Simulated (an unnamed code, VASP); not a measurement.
## InAs: VASP beside the unnamed code

```
In As
1.0
     0.00000    2.80121    2.80121
     2.80121    0.00000    2.80121
     2.80121    2.80121    0.00000
In As
1 1
Direct
  0.00000 0.00000 0.00000
  0.50000 0.50000 0.50000
```

Change from the starting cell: volume scaled by 1, crystal datasets.

Alike in both runs: task single point; functional LDA; k mesh 13 × 13 × 13; occupations fermi-dirac, width 0.1 eV; no spin polarisation.

```csv
,VASP,unnamed code
version,VASP 6.6.1,unnamed code
potentials or method,"VASP PAW LDA potentials, release 64 (In_d, As), cutoff 500 eV","all-electron PAW with datasets made for the crystal, scalar-relativistic"
```

VASP gave:

```
pressure (GPa) : 0.2
```

**Question.** Estimate the unnamed code's values.

**Answer.** Pressure (GPa): 0.0.

LDA's correlation is that of Perdew and Zunger in VASP and of Perdew and Wang (1992) in the unnamed code. The unnamed code ran all-electron here, and VASP with PAW potentials.

Time and hardware:

|  | VASP | unnamed code |
| --- | --- | --- |
| wall time | not given | 11 s |
| run on | 1 core | 1 thread |
| processor | Intel Xeon 8259CL | Arm Neoverse V1 |
| launch command | `mpirun -np 1 vasp_std > vasp.out` | `dft run input.yaml --threads 1 --pin off --max-ram 2048MiB --backend cpu --events-out ev --progress --plain --runs-dir out` |

Each time is that of a single run on a host shared with other jobs, which can slow it. A time includes anything else that the run computed. The unnamed code was a development build. These times show the scale of the cost.
